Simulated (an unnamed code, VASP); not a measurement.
# One calculation of SnTe, two programs

```
Sn Te
1.0
     2.26500    1.30770    3.79573
    -2.26500    1.30770    3.79573
     0.00000   -2.61539    3.79573
Sn Te
1 1
Direct
  0.32463 0.32463 0.32463
  0.79735 0.79735 0.79735
```

Change from the starting cell: the structure that the rattled cell fell into.

Alike in both runs: task relaxation of cell and atoms; functional PBE; k mesh 12 × 12 × 12; occupations gaussian, width 0.02 eV; no spin polarisation.

```csv
,VASP,unnamed code
version,VASP 6.6.1,unnamed code
potentials or method,"VASP PAW PBE potentials, release 64 (Sn_d, Te)","scalar-relativistic, plane waves, PAW"
plane-wave cutoff (eV),600,420
valence electrons in the cell,20,30
```

The unnamed code gave:

- gap on the k mesh at the Fermi level, each at its own relaxed structure (eV): 0.24
- relaxed volume (Å³/atom): 33.15
- relaxed length of the cell vector where the two differ most in proportion (Å): 4.560

Question: What did VASP give for the same quantities?

Answer: gap on the k mesh at the Fermi level, each at its own relaxed structure (eV): 0.19; relaxed volume (Å³/atom): 33.08; relaxed length of the cell vector where the two differ most in proportion (Å): 4.549.

VASP's potentials hold 20 valence electrons a cell and the unnamed code's 30, so a difference there can come from the potentials and not from the codes.

Spin-orbit coupling is off throughout.

Cost of the runs:

|  | VASP | unnamed code |
| --- | --- | --- |
| wall time | not given | 96 s |
| run on | 1 core | 1 thread |
| processor | virtual AMD Turin | Intel Xeon 6975P-C (Granite Rapids) |
| launch command | `mpirun -np 1 vasp_std > vasp.out` | `dft run input.yaml --threads 1 --pin off --max-ram 2560MiB --backend cpu --events-out ev --progress --plain --runs-dir out` |

Each run was timed once on a shared host, so it is rough. The unnamed code's time covers its whole relaxation, of 6 steps. The unnamed code was a development build.
